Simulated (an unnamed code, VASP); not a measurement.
Two plane-wave programs on Yb

```
Yb
1.0
    -0.21547    2.61179    2.39632
     2.39632    0.00000    2.18084
     2.61179    2.61179   -0.21547
Yb
1
Cartesian
  0.0000 0.0000 0.0000
```

Change from the starting cell: engineering shear strain xz -0.1650, normal strain along z -0.0825.

Alike in both runs: task single point; functional PBE; k mesh 14 × 14 × 14; occupations gaussian, width 0.15 eV; no spin polarisation.

|  | VASP | unnamed code |
| --- | --- | --- |
| version | VASP 6.6.1 | unnamed code |
| potentials or method | VASP PAW PBE potentials, release 64 (Yb) | scalar-relativistic, plane waves, PAW |
| plane-wave cutoff (eV) | 520 | 420 |
| valence electrons in the cell | 24 | 24 |

VASP gave:

* gap on the k mesh at the Fermi level (eV): none
* pressure (GPa): 2.2
* traceless stress, the component that is largest in VASP (GPa): 5.47

**Question.** What did the unnamed code give for the same quantities?

**Answer.** gap on the k mesh at the Fermi level (eV): none; pressure (GPa): 2.3; traceless stress, the component that is largest in VASP (GPa): 5.47.

A gap of «none» marks a metal or a gap that the smearing closes. With one functional, cell and mesh, what is left measures potentials, basis and numerics.

Neither program's run includes spin-orbit coupling.

Run times:

|  | VASP | unnamed code |
| --- | --- | --- |
| wall time | not given | 16 s |
| run on | 1 core | 2 threads |
| processor | Intel Xeon 8259CL | Arm Neoverse V1 |
| launch command | `mpirun -np 1 vasp_std > vasp.out` | `dft run input.yaml --threads 2 --pin off --max-ram 5120MiB --backend cpu --events-out ev --progress --plain --runs-dir out` |

Each time is that of a single run on a shared host, so it is rough. A time includes anything else that the run computed. The unnamed code was a development build. These times show the scale of the cost.
